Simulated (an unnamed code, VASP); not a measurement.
# Be2C: VASP beside the unnamed code

```xyz
3
Lattice="0.0000 2.1794 2.1794 2.1794 0.0000 2.1794 2.1794 2.1794 0.0000" Properties=species:S:1:pos:R:3 pbc="T T T"
Be    1.0897    1.0897    1.0897
Be    3.2690    3.2690    3.2690
C     0.0000    0.0000    0.0000
```

Alike in both runs: functional RPBE; k mesh 8 × 8 × 8; no spin polarisation.

The unnamed code relaxed the structure, and its values are those at the end. VASP's run is a single point on that final structure, the one shown.

```csv
,VASP,unnamed code
version,VASP 6.6.1,unnamed code
potentials or method,"VASP PAW PBE potentials, release 64 (Be, C), cutoff 600 eV","plane waves, PAW"
occupations,"gaussian, width 0.01 eV",fixed
valence electrons in the cell,8,8
```

The unnamed code gave:

| Property | Result |
| --- | --- |
| pressure (GPa) | 0.0 |

Q: What did VASP give for the same quantities?

A: Pressure (GPa): 0.1.

VASP's potentials were made for PBE, not for RPBE. The unnamed code's warnings: stress scf threshold loose.

How long it took:

|  | VASP | unnamed code |
| --- | --- | --- |
| wall time | not given | 1.2 s |
| run on | 1 core | 1 thread |
| processor | Intel Xeon 8259CL | AMD EPYC 9R45 (Zen 5) |
| launch command | `mpirun -np 1 vasp_std > vasp.out` | not recorded |

Each time is that of a single run on a shared host, so it is rough. The unnamed code's time covers its whole relaxation, of 6 steps. The unnamed code was a development build. These times show the scale of the cost.
